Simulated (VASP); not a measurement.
Crystal: AlNi.

```xyz
8
Lattice="-1.8785 -3.7570 -1.8785 -3.7570 1.8785 1.8785 0.0000 3.7570 -3.7570" Properties=species:S:1:pos:R:3 pbc="T T T"
Al   -1.8785    1.8785   -3.7570
Al   -1.8785    0.0000   -1.8785
Al    0.0000    1.8785   -1.8785
Al    0.0000    0.0000    0.0000
Ni   -3.7570    1.8785   -1.8785
Ni   -1.8785    3.7570   -1.8785
Ni   -3.7570    0.0000    0.0000
Ni   -1.8785    1.8785    0.0000
```

| Property | Result |
| --- | --- |
| Program | VASP 6.6.1 |
| Task | relaxation of cell and atoms |
| Functional | PBE |
| Potentials or basis | VASP PAW PBE potentials, release 64 (Al, Ni) |
| Cutoff | 600 eV |
| k mesh | 6 × 4 × 4 |
| Occupations | gaussian, width 0.1 eV |
| Spin | no spin polarisation |

At the start: pressure -7.9 GPa; volume 13.26 Å³/atom.

Where does the relaxation end?

Over 12 steps the energy falls by 196.9 meV/atom and the volume is 12.33 Å³/atom (-7.0 %); space group C2/m (No. 12, to 0.1 Å) before and after.

The path:
```csv
step,energy change (eV),largest force (eV/Å),pressure (GPa),volume (Å³)
1,0.0000,1.1511,-7.89,106.06
2,-0.6975,0.7821,4.85,96.22
3,-0.7004,0.7537,6.13,95.54
4,-1.1114,0.5859,1.79,97.94
5,-1.2624,0.5831,-1.36,100.25
6,-1.5082,0.3121,-1.48,99.72
7,-1.5542,0.2046,-1.04,99.34
8,-1.5547,0.1966,-0.95,99.29
9,-1.5712,0.0418,1.42,97.77
10,-1.5721,0.0568,0.95,98.05
11,-1.5742,0.0657,-0.57,99.05
12,-1.5755,0.0334,0.01,98.67
```

Final structure:
```xyz
8
Lattice="-1.6587 -3.8921 -1.8591 -3.1506 1.8348 1.8354 0.0011 4.0735 -4.0778" Properties=species:S:1:pos:R:3 pbc="T T T"
Al   -1.8198    2.1280   -3.9908
Al   -1.8203    0.0913   -1.9519
Al   -4.6049   -0.0717   -2.1105
Al   -4.6044    1.9650   -4.1494
Ni   -3.3575    2.0614   -2.0196
Ni   -3.0672   -0.0051   -4.0817
Ni   -3.3581    0.0247    0.0193
Ni   -3.0677   -2.0418   -2.0428
```

Caveat: the relaxation stopped at a loose force limit of 0.05 eV/Å, so its end isn't a converged minimum.

The PBE cell relaxation behind this (8 atoms in its input) took 42 min of wall time on one MPI rank of virtual AMD Turin. Launch command: `mpirun -np 1 vasp_std > vasp.out`. The host was shared, so the time is rough.
